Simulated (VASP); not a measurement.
# Ta6Si in VASP: further runs

The runs below take Ta6Si through single point, with PBE.

All numbers are computed with VASP 6.6.1; they aren't measurements. Logs are shortened: lines on timing, memory, paths and dates and some standing lists are left out, and cuts for length are marked.

## Step 1: The cell of the first run

The cell holds a slab with vacuum, 7 atoms: a = 4.694 Å, b = 4.694 Å, c = 19.988 Å, α = 90.00°, β = 90.00°, γ = 120.00°.

## Step 2: Single point, PBE

INCAR reads:

```
ALGO     = Normal         # electronic algorithm
DIPOL    = 0.5 0.5 0.347
EDIFF    = 1E-6           # SCF threshold, eV
ENCUT    = 520            # plane-wave cutoff, eV
GGA      = PE             # functional
IDIPOL   = 3            
ISIF     = 2              # what is computed and relaxed
ISMEAR   = 0              # smearing method
LASPH    = T              # aspherical terms in the spheres
LCHARG   = F              # write CHGCAR
LDIPOL   = T            
LREAL    = F              # projectors in reciprocal space
LWAVE    = F              # write WAVECAR
NBANDS   = 44             # bands
NELM     = 60             # most SCF steps
PREC     = Accurate       # precision mode
SIGMA    = 0.1            # smearing width, eV
```

KPOINTS reads:

```
k-points
0
Gamma
  6 6 1
```

POSCAR reads:

```
Ta6Si
1.0
    4.6937283334      0.0000000000      0.0000000000
   -2.3468641667      4.0648879751      0.0000000000
    0.0000000000      0.0000000000     19.9881921067
Ta Si
6 1
Direct
    0.6666666667      0.3333333333      0.2001181487
    0.3333333333      0.6666666667      0.2480516125
    0.0000000000      0.0000000000      0.2959850764
    0.6666666667      0.3333333333      0.3401842440
    0.3333333333      0.6666666667      0.3819724415
    0.0000000000      0.0000000000      0.4246603225
    0.0000000000      0.2222222222      0.5347010997
```

Potentials or basis: VASP PAW PBE potentials, release 64 (Ta_pv, Si).

Launch:

```
$ cat potpaw_PBE.64/Ta_pv/POTCAR potpaw_PBE.64/Si/POTCAR > POTCAR
$ mpirun -np 1 vasp_std > vasp.out
```

OUTCAR:

```text
EDIFF = 1E-6
   ENCUT = 520
   GGA = PE
   ISIF = 2
   ISMEAR = 0
   LASPH = T
   LREAL = F
   NELM = 60
   PREC = Accurate

 ion  position               nearest neighbor table
   1  0.667  0.333  0.200-   4 2.80   2 2.87   2 2.87   2 2.87   3 3.32   3 3.32   3 3.32
   2  0.333  0.667  0.248-   5 2.68   1 2.87   1 2.87   3 2.87   1 2.87   3 2.87   3 2.87   4 3.28
                             4 3.28   4 3.28
   3  0.000  0.000  0.296-   6 2.57   4 2.85   4 2.85   4 2.85   2 2.87   2 2.87   2 2.87   5 3.21
                             5 3.21   5 3.21   1 3.32   1 3.32   1 3.32
   4  0.667  0.333  0.340-   1 2.80   5 2.84   5 2.84   5 2.84   3 2.85   3 2.85   3 2.85   6 3.19
                             6 3.19   6 3.19   2 3.28   2 3.28   2 3.28
   5  0.333  0.667  0.382-   2 2.68   4 2.84   4 2.84   4 2.84   6 2.84   6 2.84   6 2.84   3 3.21
                             3 3.21   3 3.21
   6  0.000  0.000  0.425-   7 2.43   3 2.57   5 2.84   5 2.84   5 2.84   4 3.19   4 3.19   4 3.19

   7  0.000  0.222  0.535-   6 2.43

  LATTYP: Found a hexagonal cell.
 ALAT       =     4.6937283334
 C/A-ratio  =     4.2584893473

  Lattice vectors:

 A1 = (   4.6937283334,   0.0000000000,   0.0000000000)
 A2 = (  -2.3468641667,   4.0648879751,   0.0000000000)
 A3 = (   0.0000000000,   0.0000000000,  19.9881921067)

Analysis of symmetry for initial positions (statically):
=====================================================================
 Subroutine PRICEL returns:
 Original cell was already a primitive cell.

 Routine SETGRP: Setting up the symmetry group for a
 hexagonal supercell.

 Subroutine GETGRP returns: Found  1 space group operations
 (whereof  1 operations were pure point group operations)
 out of a pool of 24 trial point group operations.

The static configuration has the point symmetry C_1 .

Analysis of symmetry for dynamics (positions and initial velocities):
=====================================================================
 Subroutine PRICEL returns:
 Original cell was already a primitive cell.

 Routine SETGRP: Setting up the symmetry group for a
 hexagonal supercell.

 Subroutine GETGRP returns: Found  1 space group operations
 (whereof  1 operations were pure point group operations)
 out of a pool of 24 trial point group operations.

The dynamic configuration has the point symmetry C_1 .

 Subroutine INISYM returns: Found  1 space group operations
 (whereof  1 operations are pure point group operations),
 and found     1 'primitive' translations

----------------------------------------------------------------------------------------

                                     Primitive cell

  volume of cell :     381.3643

  direct lattice vectors                    reciprocal lattice vectors
     4.693728333  0.000000000  0.000000000     0.213050251  0.123004620  0.000000000
    -2.346864167  4.064887975  0.000000000     0.000000000  0.246009240  0.000000000
     0.000000000  0.000000000 19.988192107     0.000000000  0.000000000  0.050029537

  length of vectors
     4.693728333  4.693728333 19.988192107     0.246009240  0.246009240  0.050029537

  position of ions in fractional coordinates (direct lattice)
     0.666666667  0.333333333  0.200118149
     0.333333333  0.666666667  0.248051612
     0.000000000  0.000000000  0.295985076
     0.666666667  0.333333333  0.340184244
     0.333333333  0.666666667  0.381972441
     0.000000000  0.000000000  0.424660323
     0.000000000  0.222222222  0.534701100

  ion indices of the primitive-cell ions
   primitive index   ion index
                 1           1
                 2           2
                 3           3
                 4           4
                 5           5
                 6           6
                 7           7

----------------------------------------------------------------------------------------

 KPOINTS: k-points

Automatic generation of k-mesh.
 Grid dimensions read from file:
 generate k-points for:    6    6    1

 Generating k-lattice:

  Cartesian coordinates                     Fractional coordinates (reciprocal lattice)
     0.035508375  0.020500770  0.000000000     0.166666667  0.000000000  0.000000000
     0.000000000  0.041001540  0.000000000     0.000000000  0.166666667  0.000000000
     0.000000000  0.000000000  0.050029537     0.000000000  0.000000000  1.000000000

  Length of vectors
     0.041001540  0.041001540  0.050029537

  Shift w.r.t. Gamma in fractional coordinates (k-lattice)
     0.000000000  0.000000000  0.000000000

 Subroutine IBZKPT returns following result:
 ===========================================

 Found     20 irreducible k-points:

 Following reciprocal coordinates:
            Coordinates               Weight
  0.000000  0.000000  0.000000      1.000000
  0.166667 -0.000000  0.000000      2.000000
  0.000000  0.166667  0.000000      2.000000
 -0.166667  0.166667  0.000000      2.000000
  0.333333 -0.000000  0.000000      2.000000
  0.000000  0.333333  0.000000      2.000000
[... 12 lines left out ...]
  0.500000 -0.166667  0.000000      2.000000
  0.333333  0.333333  0.000000      2.000000
   k-points           NKPTS =     20   k-points in BZ     NKDIM =     20   number of bands    NBANDS=     44
   number of dos      NEDOS =    301   number of ions     NIONS =      7
   total plane-waves  NPLWV = 194400
   dimension x,y,z NGX =    36 NGY =   36 NGZ =  150
   dimension x,y,z NGXF=    72 NGYF=   72 NGZF=  300
   ions per type =               6   1
   NGX,Y,Z   is equivalent  to a cutoff of  12.75, 12.75, 12.48 a.u.
   NGXF,Y,Z  is equivalent  to a cutoff of  25.50, 25.50, 24.95 a.u.
 SYSTEM =  unknown system
   PREC   = accura    normal or accurate (medium, high low for compatibility)
   ISTART =      0    job   : 0-new  1-cont  2-samecut
   ICHARG =      2    charge: 1-file 2-atom 10-const
   ISPIN  =      1    spin polarized calculation?
   LNONCOLLINEAR =      F non collinear calculations
   LSORBIT =      F    spin-orbit coupling
   LASPH  =      T    aspherical Exc in radial PAW
   ENCUT  =  520.0 eV  38.22 Ry    6.18 a.u.   8.73  8.73 37.16*2*pi/ulx,y,z
   NELM   =     60;   NELMIN=  2; NELMDL= -5     # of ELM steps
   EDIFF  = 0.1E-05   stopping-criterion for ELM
   LREAL  =      F    real-space projection
   EDIFFG = 0.1E-04   stopping-criterion for IOM
   NSW    =      0    number of steps for IOM
   IBRION =     -1    ionic relax: 0-MD 1-quasi-New 2-CG
   NFREE  =      0    steps in history (QN), initial steepest desc. (CG)
   ISIF   =      2    stress and relaxation
   ISYM   =      2    0-nonsym 1-usesym 2-fastsym
   POTIM  = 0.5000    time-step for ionic-motion
   TEBEG  =    0.0;   TEEND  =   0.0 temperature during run
   PSTRESS=    0.0 pullay stress
   NELECT =      70.0000    total number of electrons
   NUPDOWN=      -1.0000    fix difference up-down
   EMIN   =  10.00;   EMAX   =-10.00  energy-range for DOS
   EFERMI =   0.00;   METHOD = LEGACY
   ISMEAR =     0;   SIGMA  =   0.10  broadening in eV -4-tet -1-fermi 0-gaus
   EFERMI_NEDOS =   21; number of points for ismear=-14 and -15
   IALGO  =     38    algorithm
   IMIX   =      4    mixing-type and parameters
     AMIX     =   0.40;   BMIX     =  1.00
     AMIX_MAG =   1.60;   BMIX_MAG =  1.00
  volume/ion in A,a.u.               =      54.48       367.65
  Fermi-wavevector in a.u.,A,eV,Ry     =   0.930381  1.758165 11.777323  0.865609
  Thomas-Fermi vector in A             =   2.056763
   LORBIT       =      0    0 simple, 1 ext, 2 COOP (PROOUT), +10 PAW based schemes
   GGA     = PE    functional components
   LHFCALC =     F    Hartree Fock is set to
   AEXX    =    0.0000 exact exchange contribution
   IVDW    =     0    specifies the selected vdW correction
   LEPSILON=     F    determine dielectric tensor
   LRPA    =     F    only Hartree local field effects (RPA)
 non-spin polarized calculation
 Gauss-broadening in eV      SIGMA  =   0.10
  energy-cutoff  :      520.00
  volume of cell :      381.36
 maximum number of plane-waves:     10285
   NGX = 17   NGY = 17   NGZ = 75

 dipolmoment           0.000000      0.000000     -0.703962 electrons x Angstroem

 number of electron      69.9999990 magnetization

 dipolmoment           0.000000      0.000000      0.149723 electrons x Angstroem

 Free energy of the ion-electron system (eV)
  ---------------------------------------------------
  ext. energy  EPLUGINS =         0.00000000
  ---------------------------------------------------
  free energy    TOTEN  =       -67.83745777 eV

  energy without entropy =      -67.80244196  energy(sigma->0) =      -67.81994987

 E-fermi :  -0.7512     XC(G=0):  -5.3735

 val. band max:       -0.7684107777   @ k =   0.3333   0.3333   0.0000
 cond. band min:      -0.7351539816   @ k =   0.5000   0.0000   0.0000
 fundamental gap:      0.0332567960
 Fermi energy:        -0.7511531297

 k-point     1 :       0.0000    0.0000    0.0000
  band No.  band energies     occupation
      1     -35.3388      2.00000
      2     -35.2064      2.00000
      3     -35.1359      2.00000
      4     -35.1310      2.00000
      5     -34.9893      2.00000
      6     -34.9837      2.00000
[... 36 lines left out ...]
     43       1.6240      0.00000
     44       1.8298      0.00000

 k-point     2 :       0.1667   -0.0000    0.0000
  band No.  band energies     occupation
      1     -35.3487      2.00000
      2     -35.2246      2.00000
      3     -35.1722      2.00000
      4     -35.1449      2.00000
      5     -35.0293      2.00000
      6     -34.9975      2.00000
[... 36 lines left out ...]
     43       1.4857      0.00000
     44       1.8643      0.00000

 k-point     3 :       0.0000    0.1667    0.0000
  band No.  band energies     occupation
      1     -35.3485      2.00000
      2     -35.2242      2.00000
      3     -35.1700      2.00000
      4     -35.1475      2.00000
      5     -35.0294      2.00000
      6     -34.9982      2.00000
[... 788 lines left out ...]
     43       1.2479      0.00000
     44       1.5068      0.00000

 k-point    20 :       0.3333    0.3333    0.0000
  band No.  band energies     occupation
      1     -35.3795      2.00000
      2     -35.3275      2.00000
      3     -35.1707      2.00000
      4     -35.1260      2.00000
      5     -35.1045      2.00000
      6     -34.9375      2.00000
[... 36 lines left out ...]
     43       0.9428      0.00000
     44       1.5114      0.00000

------------------------ aborting loop because EDIFF is reached ----------------------------------------

 vacuum level on the upper side and lower side of the slab       (xc-potential included)         0.538        -0.805

  FORCE on cell =-STRESS in cart. coord.  units (eV):
  Direction    XX          YY          ZZ          XY          YZ          ZX
  --------------------------------------------------------------------------------------
  -------------------------------------------------------------------------------------
  Total       -3.6180493     -4.2168417     -2.8159126     -0.7406070      2.3525849     -0.9013153
  in kB      -15.2000501    -17.7156804    -11.8301352     -3.1114179      9.8836156     -3.7865812
  external PRESSURE =     -14.9152886 kB  Pullay stress =       0.0000000 kB

 VOLUME and BASIS-vectors are now :
 -----------------------------------------------------------------------------
  energy-cutoff  :      520.00
  volume of cell :      381.36
      direct lattice vectors                 reciprocal lattice vectors
     4.693728333  0.000000000  0.000000000     0.213050251  0.123004620  0.000000000
    -2.346864167  4.064887975  0.000000000     0.000000000  0.246009240  0.000000000
     0.000000000  0.000000000 19.988192107     0.000000000  0.000000000  0.050029537

 POSITION                                       TOTAL-FORCE (eV/Angst)
 -----------------------------------------------------------------------------------
      2.34686      1.35496      4.00000         0.018811     -0.023897      1.866652
     -0.00000      2.70993      4.95810         0.002313     -0.050123     -0.418654
      0.00000      0.00000      5.91621        -0.123369      0.038356     -1.949481
      2.34686      1.35496      6.79967        -0.009322      0.017306     -0.049256
     -0.00000      2.70993      7.63494         0.200451     -0.425806      1.222880
      0.00000      0.00000      8.48819         0.352672     -0.389432     -0.701664
     -0.52153      0.90331     10.68771        -0.441556      0.833596      0.029522
 -----------------------------------------------------------------------------------
    total drift:                               -0.000110      0.000114      0.000061

  FREE ENERGIE OF THE ION-ELECTRON SYSTEM (eV)
  ---------------------------------------------------
  free  energy   TOTEN  =       -67.8374577731 eV

  energy  without entropy=      -67.8024419579  energy(sigma->0) =      -67.81994987

 vacuum level on the upper side and lower side of the slab         4.002         2.605
```

Wall time 10 min (1 thread of Intel Xeon Platinum 8488C (Sapphire Rapids), shared host); peak memory 0.62 GiB.

What came out:

```
Free energy            : -67.8375 eV
Largest force          : 1.954 eV/Å
Band gap on the k mesh : 0.01 eV (least direct gap 0.04 eV)
```

Forces in eV/Å, atoms in the order of the input:
```
Ta   0.019 -0.024  1.867
Ta   0.002 -0.050 -0.419
Ta  -0.123  0.038 -1.949
Ta  -0.009  0.017 -0.049
Ta   0.200 -0.426  1.223
Ta   0.353 -0.389 -0.702
Si  -0.442  0.834  0.030
```

Levels at points of the mesh, in eV from the valence-band top:
```tsv
k point	band 32	band 33	band 34	band 35	band 36	band 37	band 38	band 39
(0.00, 0.00, 0.00)	-0.82	-0.42	-0.31	-0.26	0.19	0.30	0.36	1.05
(0.50, 0.00, 0.00)	-0.79	-0.69	-0.23	-0.09	0.04	0.70	0.88	1.17
(0.00, 0.50, 0.00)	-0.79	-0.64	-0.47	-0.15	0.13	0.50	0.82	0.95
(0.50, 0.50, 0.00)	-0.83	-0.75	-0.32	-0.16	0.11	0.47	0.89	1.11
```

Caveat: the smearing spreads over this small gap; spin-orbit coupling is left out, which moves the levels of the heavy elements.

## Step 3: Single point, PBE

INCAR reads:

```
PREC     = Accurate       # precision mode
ENCUT    = 520            # plane-wave cutoff, eV
EDIFF    = 1E-6           # SCF threshold, eV
ISMEAR   = 0              # smearing method
SIGMA    = 0.1            # smearing width, eV
LREAL    = F              # projectors in reciprocal space
LASPH    = T              # aspherical terms in the spheres
NELM     = 100            # most SCF steps
ALGO     = Normal         # electronic algorithm
ISIF     = 2              # what is computed and relaxed
LWAVE    = F              # write WAVECAR
LCHARG   = T              # write CHGCAR
LDIPOL   = T            
IDIPOL   = 3            
DIPOL    = 0.5 0.5 0.340
GGA      = PE             # functional
LELF     = T              # ELF
LVHAR    = T            
LVACPOTAV= T            
NBANDS   = 44             # bands
```

KPOINTS reads:

```
Automatic mesh
0
Gamma
  6 6 1
```

Edit POSCAR of step 2 so:

```diff
@@ -14,2 +14,2 @@
     0.0000000000      0.0000000000      0.4246603225
-    0.0000000000      0.2222222222      0.5347010997
+    0.0000000000      0.4444444444      0.4877676326
```

Potentials or basis: VASP PAW PBE potentials, release 64 (Ta_pv, Si).

Launch:

```
$ cat potpaw_PBE.64/Ta_pv/POTCAR potpaw_PBE.64/Si/POTCAR > POTCAR
$ mpirun -np 1 vasp_std > vasp.out
```

It took 10 min on 1 thread of Intel Xeon Platinum 8488C (Sapphire Rapids), shared host; peak memory 0.62 GiB.

It converged, with:

```
Free energy            : -69.8399 eV
Largest force          : 2.617 eV/Å
Band gap on the k mesh : zero (bands 35 and 36 overlap by 0.11 eV)
```

Forces on the atoms (eV/Å):
```
Ta   0.230  0.193  1.690
Ta  -0.123 -0.115 -0.270
Ta  -0.112 -0.186 -2.608
Ta  -0.078  0.064 -0.062
Ta   0.653  0.407  0.119
Ta   0.780 -1.397  1.118
Si  -1.351  1.033  0.012
```

Levels at points of the mesh, in eV from the Fermi level:
```
           k point  band 33  band 34  band 35  band 36  band 37  band 38
(0.00, 0.00, 0.00)    -0.62    -0.45    -0.43     0.13     0.23     0.35
(0.50, 0.00, 0.00)    -0.74    -0.48    -0.15     0.05     0.52     0.83
(0.00, 0.50, 0.00)    -0.61    -0.28     0.02     0.07     0.34     0.74
(0.50, 0.50, 0.00)    -0.50    -0.30    -0.09     0.08     0.30     0.74
```

Caveat: spin-orbit coupling is left out, which moves the levels of the heavy elements.

## Step 4: Single point, PBE

INCAR reads:

```
PREC = Accurate
ENCUT = 520
EDIFF = 1E-7
ISMEAR = 0
SIGMA = 0.1
LREAL = F
LASPH = T
NELM = 100
ALGO = Normal
ISIF = 2
LWAVE = F
LCHARG = F
LDIPOL = T
IDIPOL = 3
DIPOL = 0.5 0.5 0.343
GGA = PE
NBANDS = 44
```

KPOINTS reads:

```
regular mesh
0
Gamma
  6 6 1
```

Edit POSCAR of step 3 so:

```diff
@@ -14,2 +14,2 @@
     0.0000000000      0.0000000000      0.4246603225
-    0.0000000000      0.4444444444      0.4877676326
+    0.0000000000      0.6666666667      0.5123572395
```

Launch:

```
$ cat potpaw_PBE.64/Ta_pv/POTCAR potpaw_PBE.64/Si/POTCAR > POTCAR
$ mpirun -np 1 vasp_std > vasp.out
```

It took 12 min on 1 thread of Intel Xeon Platinum 8488C (Sapphire Rapids), shared host; peak memory 0.6 GiB.

The run converged. Its results:

* Free energy: -68.5592 eV
* Largest force: 2.351 eV/Å
* Band gap on the k mesh: zero (bands 35 and 36 overlap by 0.06 eV)

Forces in eV/Å, atoms in the order of the input:
```
Ta   0.079  0.046  1.865
Ta  -0.061  0.028 -0.415
Ta  -0.139 -0.083 -2.346
Ta  -0.038 -0.085 -0.204
Ta  -0.271  0.419  1.521
Ta  -0.711  1.488 -0.435
Si   1.141 -1.814  0.014
```

Levels at points of the mesh, in eV from the Fermi level:
| k point | band 31 | band 32 | band 33 | band 34 | band 35 | band 36 | band 37 | band 38 | band 39 | band 40 |
| --- | --- | --- | --- | --- | --- | --- | --- | --- | --- | --- |
| (0.00, 0.00, 0.00) | -1.06 | -0.96 | -0.45 | -0.41 | -0.11 | 0.13 | 0.27 | 0.38 | 0.93 | 1.35 |
| (0.50, 0.00, 0.00) | -1.38 | -0.86 | -0.71 | -0.28 | 0.02 | 0.05 | 0.57 | 0.79 | 1.09 | 1.39 |
| (0.00, 0.50, 0.00) | -1.07 | -0.90 | -0.78 | -0.38 | -0.13 | 0.14 | 0.37 | 0.77 | 1.09 | 1.20 |
| (0.50, 0.50, 0.00) | -1.11 | -0.88 | -0.68 | -0.32 | -0.20 | 0.16 | 0.42 | 0.77 | 0.85 | 1.16 |

Caveat: spin-orbit coupling is left out, which moves the levels of the heavy elements.

## Step 5: The runs side by side

| cell | gap on the mesh (eV) | largest force (eV/Å) |
| --- | --- | --- |
| as given, atomic positions A | 0.01 | 1.95 |
| as given, atomic positions B | none | 2.62 |
| as given, atomic positions C | none | 2.35 |

Alike in all rows: task single point; level PBE; potentials or basis VASP PAW PBE potentials, release 64 (Ta_pv, Si); no spin polarisation; k mesh 6 × 6 × 1; cutoff (eV) 520; smearing gaussian 0.1 eV.

Caveats: spin-orbit coupling is left out, which moves the levels of the heavy elements; the smearing spreads over this small gap (at least some runs).

Total energies depend on the potentials used, so only differences within one code and one set of settings carry meaning.

The gap in the log of VASP goes by the Fermi energy; the results here count the filled bands.